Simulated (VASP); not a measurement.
Wanted: the native input for a VASP 6.6.1 run.

```
Task                   : single point
Functional             : PBE
Potentials or basis    : VASP PAW PBE potentials, release 64 (Ge_d, W_sv)
Cutoff                 : 500 eV
k mesh                 : 6 × 6 × 6
Occupations            : gaussian, width 0.2 eV
Spin                   : no spin polarisation
Dipole correction      : no
Further INCAR settings : ALGO = Normal; EDIFF = 1e-06; NBANDS = 21
```

The structure of GeW lies in POSCAR:

```
GeW
1.0
    0.0000000000      2.8614467038      2.8614467038
    2.8614467038      0.0000000000      2.8614467038
    2.8614467038      2.8614467038      0.0000000000
Ge W
1 1
Direct
    0.0000000000      0.0000000000      0.0000000000
    0.7500000000      0.7500000000      0.7500000000
```

The cell was generated, and may not be a known phase.

These files were run (other wordings do the same):

INCAR

```
SYSTEM = GeW
ALGO     = Normal         ! electronic algorithm
EDIFF    = 1E-6           ! SCF threshold, eV
ENCUT    = 500            ! plane-wave cutoff, eV
GGA      = PE             ! functional
GGA_COMPAT= .FALSE.      
ISIF     = 2              ! what is computed and relaxed
ISMEAR   = 0              ! smearing method
LASPH    = .TRUE.         ! aspherical terms in the spheres
LCHARG   = .FALSE.        ! write CHGCAR
LREAL    = .FALSE.        ! projectors in reciprocal space
LWAVE    = .FALSE.        ! write WAVECAR
NBANDS   = 21             ! bands
NELM     = 120            ! most SCF steps
PREC     = Accurate       ! precision mode
SIGMA    = 0.2            ! smearing width, eV
```

KPOINTS

```
k-points
0
G
  6 6 6
  0 0 0
```

Potentials or basis: VASP PAW PBE potentials, release 64 (Ge_d, W_sv).

Command:

```console
$ cat potpaw_PBE.64/Ge_d/POTCAR potpaw_PBE.64/W_sv/POTCAR > POTCAR
$ mpirun -np 1 vasp_std > vasp.out
```

Results of the run:

* Pressure: -0.7 GPa
* Band gap on the k mesh: zero (bands 14 and 15 overlap by 0.45 eV)

Caveat: spin-orbit coupling is left out, which moves the levels of the heavy elements.

Wall time 15 s on 1 thread of AMD EPYC 7R13 Processor (Zen 3), with other jobs on the host, peak memory 0.14 GiB.
